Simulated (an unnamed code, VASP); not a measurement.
One calculation of WF3, two programs

```
W F
1.0
    -1.33737    2.04269    5.96997
     1.33737   -2.04269    5.96997
     1.33737    2.04269   -5.96997
W F
1 3
Direct
  0.50000 0.00000 0.50000
  0.00000 0.00000 0.00000
  0.65658 0.15658 0.50000
  0.34342 0.84342 0.50000
```

Alike in both runs: task single point; functional PBE; k mesh 16 × 16 × 16; occupations gaussian, width 0.1 eV; no spin polarisation.

|  | VASP | unnamed code |
| --- | --- | --- |
| version | VASP 6.6.1 | unnamed code |
| potentials or method | VASP PAW PBE potentials, release 64 (W_sv, F) | scalar-relativistic, plane waves, PAW |
| plane-wave cutoff (eV) | 520 | 420 |
| valence electrons in the cell | 35 | 35 |

VASP gave:

```
gap on the k mesh at the Fermi level (eV)                     : none
pressure (GPa)                                                : 1.2
traceless stress, the component that is largest in VASP (GPa) : 1.72
rms of the force components (eV/Å)                            : 0.146
```

Problem. What did the unnamed code give for the same quantities?

Solution. gap on the k mesh at the Fermi level (eV): none; pressure (GPa): 0.0; traceless stress, the component that is largest in VASP (GPa): 0.02; rms of the force components (eV/Å): 0.000.

Atom by atom the forces differ by 0.146 eV/Å (rms over components). A gap of «none» marks a metal or a gap that the smearing closes. The functional is the same, so the differences come from potentials, cutoffs and numerics.

Spin-orbit coupling is off throughout.

Run times:

- unnamed code: 97 s of wall time on 1 thread of an Intel Xeon 6975P-C (Granite Rapids), started by `dft run input.yaml --threads 1 --pin off --max-ram 2560MiB --backend cpu --events-out ev --progress --plain --runs-dir out`.

Each run was timed once on a shared host, so it is rough. A run may also have computed things that aren't shown. The unnamed code was a development build. These times show the scale of the cost.
